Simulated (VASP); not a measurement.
Wanted: the native input for a VASP 6.6.1 run.

```
Task                   : single point
Functional             : PBE
Potentials or basis    : VASP PAW PBE potentials, release 64 (Nb_sv)
Cutoff                 : 500 eV
k mesh                 : 18 × 18 × 18
Occupations            : gaussian, width 0.05 eV
Spin                   : no spin polarisation
Dipole correction      : no
Further INCAR settings : ALGO = Normal; EDIFF = 1e-06; NBANDS = 12
```

The structure of Nb lies in POSCAR:

```
Nb
1.0
   -1.6551797847      1.6551797847      1.6551797847
    1.6551797847     -1.6551797847      1.6551797847
    1.6551797847      1.6551797847     -1.6551797847
Nb
1
Direct
    0.0000000000      0.0000000000      0.0000000000
```

These files were run (other wordings do the same):

INCAR

```
SYSTEM = Nb
ALGO = Normal
EDIFF = 1E-6
ENCUT = 500
GGA = PE
GGA_COMPAT = .FALSE.
ISIF = 2
ISMEAR = 0
LASPH = .TRUE.
LCHARG = .FALSE.
LREAL = .FALSE.
LWAVE = .FALSE.
NBANDS = 12
NELM = 120
PREC = Accurate
SIGMA = 0.05
```

KPOINTS

```
k-points
0
G
  18 18 18
  0 0 0
```

Potentials or basis: VASP PAW PBE potentials, release 64 (Nb_sv).

Launch:

```sh
$ cat potpaw_PBE.64/Nb_sv/POTCAR > POTCAR
$ mpirun -np 1 vasp_std > vasp.out
```

It gave:

The pressure is -0.4 GPa. The band gap on the k mesh is zero (an odd number of electrons rules out a gap without spin polarisation).

Run time: 29 s on 1 thread of Intel Xeon 8481C, on a shared host, peak memory 0.17 GiB.
